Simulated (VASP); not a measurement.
Here is a VASP 6.6.1 calculation.

The input INCAR:

```
SYSTEM = BTeAsWSe
PREC = Accurate ; ENCUT = 420
EDIFF = 1E-6 ; ISMEAR = 0
SIGMA = 0.04 ; LREAL = .FALSE.
LASPH = .TRUE. ; NELM = 120
ALGO = Normal ; ISIF = 2
LWAVE = .FALSE. ; LCHARG = .FALSE.
LDIPOL = .TRUE. ; IDIPOL = 3
DIPOL = 0.5 0.5 0.517 ; GGA = PS
IVDW = 12 ; NBANDS = 25
GGA_COMPAT = .FALSE. ; NELMDL = -8
```

The input KPOINTS:

```
Automatic mesh
0
G
  12 12 1
  0 0 0
```

POSCAR

```
BTeAsWSe
1.0
    3.3444425135      0.0000000000      0.0000000000
   -1.6722212568      2.8963721782      0.0000000000
    0.0000000000      0.0000000000     21.6800000000
Se W Te B As
1 1 1 1 1
Direct
    0.6666666667      0.3333333333      0.3436316685
    0.3333333333      0.6666666667      0.4187682600
    0.6666666667      0.3333333333      0.5054741138
    0.3333333333      0.6666666667      0.6592058489
    0.0000000000      0.0000000000      0.6564071938
```

Potentials or basis: VASP PAW PBE potentials, release 64 (Se, W_sv, Te, B, As).

The run is started by

```bash
$ cat potpaw_PBE.64/Se/POTCAR potpaw_PBE.64/W_sv/POTCAR potpaw_PBE.64/Te/POTCAR potpaw_PBE.64/B/POTCAR potpaw_PBE.64/As/POTCAR > POTCAR
$ mpirun -np 1 vasp_std > vasp.out
```

Task: Estimate the band gap on the k mesh.

Result: 0.08 eV.

Task: Estimate the largest force.

Result: 0.056 eV/Å.

Task: Estimate the dispersion energy per atom.

Result: -0.308 eV.

Forces on the atoms (eV/Å):
```
Se   0.000  0.000 -0.056
W    0.000  0.000  0.014
Te   0.000  0.000  0.041
B    0.000  0.000  0.008
As   0.000  0.000 -0.007
```

Caveat: the PAW data sets were made with another functional, which shifts forces and pressure a little; spin-orbit coupling is left out, which moves the levels of the heavy elements.

Time and hardware: the PBEsol+D3(BJ) single point behind this (5 atoms in its input) took 4.6 min (wall time) on one MPI rank of Intel Xeon 8259CL. The host was shared, so the time is rough.
